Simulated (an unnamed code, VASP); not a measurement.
## BaO: VASP beside the unnamed code

```
CELL_PARAMETERS angstrom
0.00000 2.77194 2.77194
2.77194 0.00000 2.77194
2.77194 2.77194 0.00000
ATOMIC_POSITIONS crystal
Ba 0.00000 0.00000 0.00000
O 0.50000 0.50000 0.50000
```

Alike in both runs: task single point; functional r2SCANh; k mesh 6 × 6 × 6; no spin polarisation.

```csv
,VASP,unnamed code
version,VASP 6.6.1,unnamed code
potentials or method,"VASP PAW PBE potentials, release 64 (Ba_sv, O)","plane waves, PAW"
plane-wave cutoff (eV),580,500
occupations,"gaussian, width 0.01 eV",fixed
valence electrons in the cell,16,16
```

The unnamed code gave:

- gap on the k mesh at the Fermi level (eV): 3.12
- pressure (GPa): -0.4

Task: What did VASP give for the same quantities?

Result: gap on the k mesh at the Fermi level (eV): 3.07; pressure (GPa): 1.2.

VASP's potentials were made for PBE, not for r2SCANh. The unnamed code's warnings: stress exchange threshold loose, stress scf threshold loose.

Spin-orbit coupling is off throughout.

Cost of the runs:

- unnamed code: 52 s of wall time on 2 threads of an Arm Neoverse V2, started by `dft run input.yaml --threads 2 --pin off --max-ram 2211MiB --backend cpu --events-out ev --progress --plain --runs-dir out`.

Each run was timed once on a shared host, so it is rough. A run may also have computed things that aren't shown. The unnamed code was a development build. These times show the scale of the cost.
